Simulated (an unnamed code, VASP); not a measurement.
# Two plane-wave programs on Si16O

```xyz
17
Lattice="0.0000 5.4300 5.4300 5.4300 0.0000 5.4300 5.4300 5.4300 0.0000" Properties=species:S:1:pos:R:3 pbc="T T T"
Si    0.0533   -0.0227    0.0227
Si    1.3289    1.3913    1.3853
Si    2.5579    2.9491    0.1584
Si    4.2658    4.0093    1.4206
Si    2.6956   -0.0205    2.6593
Si    3.9679    1.2514    4.1786
Si    5.3219    2.6017    2.8283
Si    6.7297    4.0125    3.8804
Si   -0.1051    2.6099    2.8203
Si    1.3290    4.0448    4.0387
Si    2.5580    5.2717    2.4810
Si    3.9789    6.6925    4.1675
Si    2.6957    2.7707    5.4505
Si    4.1098    4.0457    6.8144
Si    5.6661    5.2745    5.5856
Si    6.7297    6.9796    6.8475
O     7.2574    4.5380    6.3222
```

Alike in both runs: functional r2SCAN; k mesh 2 × 2 × 2; occupations gaussian, width 0.05 eV; collinear spin.

The unnamed code relaxed the structure, and its values are those at the end. VASP's run is a single point on that final structure, the one shown.

|  | VASP | unnamed code |
| --- | --- | --- |
| version | VASP 6.6.1 | unnamed code |
| potentials or method | VASP PAW PBE potentials, release 64 (Si, O) | scalar-relativistic, plane waves, PAW |
| plane-wave cutoff (eV) | 520 | 500 |
| valence electrons in the cell | 70 | 70 |

The unnamed code gave:

* rms of the force components (eV/Å): 0.006
* net moment per atom (μB): 0.00

Question: What did VASP give for the same quantities?

Answer: rms of the force components (eV/Å): 0.011; net moment per atom (μB): 0.00.

VASP's potentials were made for PBE, not for r2SCAN. The unnamed code's warnings: filled band counts differ across k points, seeded moment not kept.

The k mesh is coarse, so the values compare programs but aren't converged.

How long it took:

|  | unnamed code | VASP |
| --- | --- | --- |
| wall time | 8.1 min | not given |
| run on | 4 threads | 1 core |
| processor | Arm Neoverse N1 | Intel Xeon Platinum 8488C (Sapphire Rapids) |
| launch command | `dft run input.yaml --threads 4 --pin off --max-ram 10240MiB --backend cpu --events-out ev --progress --plain --runs-dir out` | `mpirun -np 1 vasp_std > vasp.out` |

Each time is that of a single run on a shared host, so it is rough. The unnamed code's time covers its whole relaxation, of 10 steps. The unnamed code was a development build. These times show the scale of the cost.
